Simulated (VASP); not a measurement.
# CaSe (P1) in VASP: single point with PBEsol

Aim: the single point of CaSe with PBEsol.

All numbers are computed with VASP 6.6.1; they aren't measurements. Logs are shortened: lines on timing, memory, paths and dates and some standing lists are left out, and cuts for length are marked.

## (1) The cell of the first run

The typed cell holds 16 atoms: a = 8.366 Å, b = 8.366 Å, c = 8.366 Å, α = 60.00°, β = 60.00°, γ = 60.00°.

## (2) Single point, PBEsol

INCAR reads:

```
SYSTEM = CaSe
ALGO = Normal
EDIFF = 1E-7
ENCUT = 520
GGA = PS
ISIF = 2
ISMEAR = -1
LASPH = .True.
LCHARG = .True.
LELF = .True.
LREAL = Auto
LVHAR = .True.
LWAVE = .False.
NBANDS = 78
NELM = 80
PREC = Accurate
SIGMA = 0.069
```

KPOINTS reads:

```
k-points
0
Gamma
  2 2 2
  0 0 0
```

POSCAR reads:

```
CaSe
1.0
    0.0000000000      5.9157680000      5.9157680000
    5.9157680000      0.0000000000      5.9157680000
    5.9157680000      5.9157680000      0.0000000000
Ca Se
8 8
Direct
   -0.0054769727     -0.0004264028      0.0051333149
   -0.0029831292     -0.0221201203      0.5077493742
   -0.0033232372      0.4936058175      0.0020978679
    0.0030717905      0.5025203828      0.4972762624
    0.5019474225      0.0049299601      0.0007474093
    0.4942996412      0.0043945266      0.5047256755
    0.4962950711      0.5141514170     -0.0095122899
    0.4816331540      0.5192005501      0.4979138803
    0.2500911124      0.2512831808      0.2523663876
    0.2523165209      0.2468374351      0.7474300885
    0.2490612377      0.7575972384      0.2490468693
    0.2495683570      0.7473040694      0.7544434636
    0.7430480709      0.2545605237      0.2536706984
    0.7466448989      0.2577516563      0.7449059868
    0.7587292132      0.7442222210      0.2481757229
    0.7616814081      0.7375029751      0.7520430991
```

Potentials or basis: VASP PAW PBE potentials, release 64 (Ca_sv, Se).

On the command line:

```sh
$ cat potpaw_PBE.64/Ca_sv/POTCAR potpaw_PBE.64/Se/POTCAR > POTCAR
$ mpirun -np 1 vasp_std > vasp.out
```

OUTCAR:

```text
SYSTEM = CaSe
   EDIFF = 1E-7
   ENCUT = 520
   GGA = PS
   ISIF = 2
   ISMEAR = -1
   LASPH = .True.
   LREAL = Auto
   NELM = 80
   PREC = Accurate

 ion  position               nearest neighbor table
   1  0.995  1.000  0.005-  15 2.91  11 2.95  12 2.98  13 2.98
   2  0.997  0.978  0.508-  16 2.81  11 2.84  12 2.96
   3  0.997  0.494  0.002-  16 2.87  13 2.92  15 2.94  10 2.97   9 2.98
   4  0.003  0.503  0.497-  16 2.90  15 2.92   9 2.94  10 2.95  11 2.96  14 2.97
   5  0.502  0.005  0.001-  14 2.94   9 2.95  11 2.96  10 2.98  15 2.98
   6  0.494  0.004  0.505-  10 2.87   9 2.94  13 2.95  12 2.97
   7  0.496  0.514  0.990-  12 2.86  16 2.90  14 2.97  11 2.97
   8  0.482  0.519  0.498-  11 2.85  12 2.87  10 2.97  15 2.98
   9  0.250  0.251  0.252-   4 2.94   6 2.94   5 2.95   3 2.98
  10  0.252  0.247  0.747-   6 2.87   4 2.95   3 2.97   8 2.97   5 2.98
  11  0.249  0.758  0.249-   2 2.84   8 2.85   1 2.95   5 2.96   4 2.96   7 2.97
  12  0.250  0.747  0.754-   7 2.86   8 2.87   2 2.96   6 2.97   1 2.98
  13  0.743  0.255  0.254-   3 2.92   6 2.95   1 2.98
  14  0.747  0.258  0.745-   5 2.94   4 2.97   7 2.97
  15  0.759  0.744  0.248-   1 2.91   4 2.92   3 2.94   8 2.98   5 2.98
  16  0.762  0.738  0.752-   2 2.81   3 2.87   7 2.90   4 2.90

  LATTYP: Found a face centered cubic cell.
 ALAT       =    11.8315360000

  Lattice vectors:

 A1 = (   0.0000000000,   5.9157680000,   5.9157680000)
 A2 = (   5.9157680000,   0.0000000000,   5.9157680000)
 A3 = (   5.9157680000,   5.9157680000,   0.0000000000)

Analysis of symmetry for initial positions (statically):
=====================================================================
 Subroutine PRICEL returns:
 Original cell was already a primitive cell.

 Routine SETGRP: Setting up the symmetry group for a
 face centered cubic supercell.

 Subroutine GETGRP returns: Found  1 space group operations
 (whereof  1 operations were pure point group operations)
 out of a pool of 48 trial point group operations.

The static configuration has the point symmetry C_1 .

Analysis of symmetry for dynamics (positions and initial velocities):
=====================================================================
 Subroutine PRICEL returns:
 Original cell was already a primitive cell.

 Routine SETGRP: Setting up the symmetry group for a
 face centered cubic supercell.

 Subroutine GETGRP returns: Found  1 space group operations
 (whereof  1 operations were pure point group operations)
 out of a pool of 48 trial point group operations.

The dynamic configuration has the point symmetry C_1 .

 Subroutine INISYM returns: Found  1 space group operations
[... 115 lines left out ...]
   ISYM   =      2    0-nonsym 1-usesym 2-fastsym
   POTIM  = 0.5000    time-step for ionic-motion
   TEBEG  =    0.0;   TEEND  =   0.0 temperature during run
   PSTRESS=    0.0 pullay stress
   NELECT =     128.0000    total number of electrons
   NUPDOWN=      -1.0000    fix difference up-down
   EMIN   =  10.00;   EMAX   =-10.00  energy-range for DOS
   EFERMI =   0.00;   METHOD = LEGACY
   ISMEAR =    -1;   SIGMA  =   0.07  broadening in eV -4-tet -1-fermi 0-gaus
   EFERMI_NEDOS =   21; number of points for ismear=-14 and -15
   IALGO  =     38    algorithm
   IMIX   =      4    mixing-type and parameters
     AMIX     =   0.40;   BMIX     =  1.00
     AMIX_MAG =   1.60;   BMIX_MAG =  1.00
  volume/ion in A,a.u.               =      25.88       174.64
  Fermi-wavevector in a.u.,A,eV,Ry     =   1.106939  2.091811 16.671408  1.225314
  Thomas-Fermi vector in A             =   2.243447
   LORBIT       =      0    0 simple, 1 ext, 2 COOP (PROOUT), +10 PAW based schemes
   GGA     = PS    functional components
   LHFCALC =     F    Hartree Fock is set to
   AEXX    =    0.0000 exact exchange contribution
   IVDW    =     0    specifies the selected vdW correction
   LEPSILON=     F    determine dielectric tensor
   LRPA    =     F    only Hartree local field effects (RPA)
 non-spin polarized calculation
  energy-cutoff  :      520.00
  volume of cell :      414.06
 maximum number of plane-waves:     11180
 NGX is ok and might be reduce to    64

 number of electron     128.0000002 magnetization

 Free energy of the ion-electron system (eV)
  ---------------------------------------------------
  ext. energy  EPLUGINS =         0.00000000
  ---------------------------------------------------
  free energy    TOTEN  =       -80.20089983 eV

  energy without entropy =      -80.20089833  energy(sigma->0) =      -80.20089908

 E-fermi :   3.3191     XC(G=0):  -9.3198

 val. band max:        2.3741872885   @ k =   0.0000   0.0000   0.0000
 cond. band min:       4.2648555160   @ k =   0.0000   0.0000   0.0000
 fundamental gap:      1.8906682275
 Fermi energy:         3.3190908951

 k-point     1 :       0.0000    0.0000    0.0000
  band No.  band energies     occupation
      1     -37.2739      2.00000
      2     -37.2416      2.00000
      3     -37.2324      2.00000
      4     -37.2129      2.00000
      5     -37.1764      2.00000
      6     -37.1719      2.00000
[... 621 lines left out ...]
     75       6.9551      0.00000
     76       7.0013      0.00000
 [bands above 76 left out]

------------------------ aborting loop because EDIFF is reached ----------------------------------------

  FORCE on cell =-STRESS in cart. coord.  units (eV):
  Direction    XX          YY          ZZ          XY          YZ          ZX
  --------------------------------------------------------------------------------------
  -------------------------------------------------------------------------------------
  Total       -1.6508868     -1.7510358     -1.7626829      0.0628845      0.0615857     -0.0913850
  in kB       -6.3879937     -6.7755136     -6.8205812      0.2433275      0.2383015     -0.3536081
  external PRESSURE =      -6.6613628 kB  Pullay stress =       0.0000000 kB

 VOLUME and BASIS-vectors are now :
 -----------------------------------------------------------------------------
  energy-cutoff  :      520.00
  volume of cell :      414.06
      direct lattice vectors                 reciprocal lattice vectors
     0.000000000  5.915768000  5.915768000    -0.084519880  0.084519880  0.084519880
     5.915768000  0.000000000  5.915768000     0.084519880 -0.084519880  0.084519880
     5.915768000  5.915768000  0.000000000     0.084519880  0.084519880 -0.084519880

 POSITION                                       TOTAL-FORCE (eV/Angst)
 -----------------------------------------------------------------------------------
      5.94361      5.91374     11.79661         0.071162     -0.254719      0.123950
      8.78864      8.90185     11.68303         0.635773     -0.224341      0.690107
      2.93247      5.90852      8.81617         0.050235      0.345786      0.005829
      5.91457      2.95994      2.99097        -0.251815     -0.009700     -0.286163
      0.03359      2.97383      2.99857         0.031074     -0.008348      0.132627
      3.01184      5.91000      2.95016        -0.256740     -0.067624      0.106501
[... 8 lines left out ...]
      5.87080      5.95662      8.89111         0.237525     -0.204894     -0.078139
      8.81181      8.95484      8.86883         0.305179     -0.361908     -0.131047
 -----------------------------------------------------------------------------------
    total drift:                               -0.005250      0.003850      0.004682

  FREE ENERGIE OF THE ION-ELECTRON SYSTEM (eV)
  ---------------------------------------------------
  free  energy   TOTEN  =       -80.2008998336 eV

  energy  without entropy=      -80.2008983273  energy(sigma->0) =      -80.20089908
```

stdout:

```text
POSCAR found type information on POSCAR CaSe
 POSCAR found :  2 types and      16 ions
 scaLAPACK will be used
 -----------------------------------------------------------------------------
|                                                                             |
|                                                                             |
|     You enforced a specific xc type in the INCAR file but a different       |
|     I HOPE YOU KNOW WHAT YOU ARE DOING!                                     |
|                                                                             |
 -----------------------------------------------------------------------------

 LDA part: xc-table for (Slater+PW92), standard interpolation
 POSCAR, INCAR and KPOINTS ok, starting setup
 FFT: planning ... GRIDC
 FFT: planning ... GRID_SOFT
 FFT: planning ... GRID
 WAVECAR not read
 entering main loop
```

Wall time 5.5 min (1 thread of Intel Xeon Platinum 8488C (Sapphire Rapids), shared host); peak memory 0.63 GiB.

What came out:

| Quantity | Value |
| --- | --- |
| Free energy | -80.2009 eV |
| Pressure | -0.7 GPa |
| Largest force | 0.965 eV/Å |
| Band gap on the k mesh | 1.89 eV |

Forces on the atoms (eV/Å):
```
Ca   0.071 -0.255  0.124
Ca   0.636 -0.224  0.690
Ca   0.050  0.346  0.006
Ca  -0.252 -0.010 -0.286
Ca   0.031 -0.008  0.133
Ca  -0.257 -0.068  0.107
Ca  -0.198  0.401 -0.349
Ca  -0.444  0.600  0.038
Se  -0.117 -0.022 -0.069
Se   0.185  0.072 -0.023
Se  -0.229 -0.175 -0.019
Se   0.149 -0.224  0.022
Se  -0.090  0.036 -0.078
Se  -0.078  0.097 -0.085
Se   0.238 -0.205 -0.078
Se   0.305 -0.362 -0.131
```

Caveat: the k points lie up to 0.46 Å⁻¹ apart; the atoms stand as in a frame of molecular dynamics; the PAW data sets were made with another functional, which shifts forces and pressure a little.
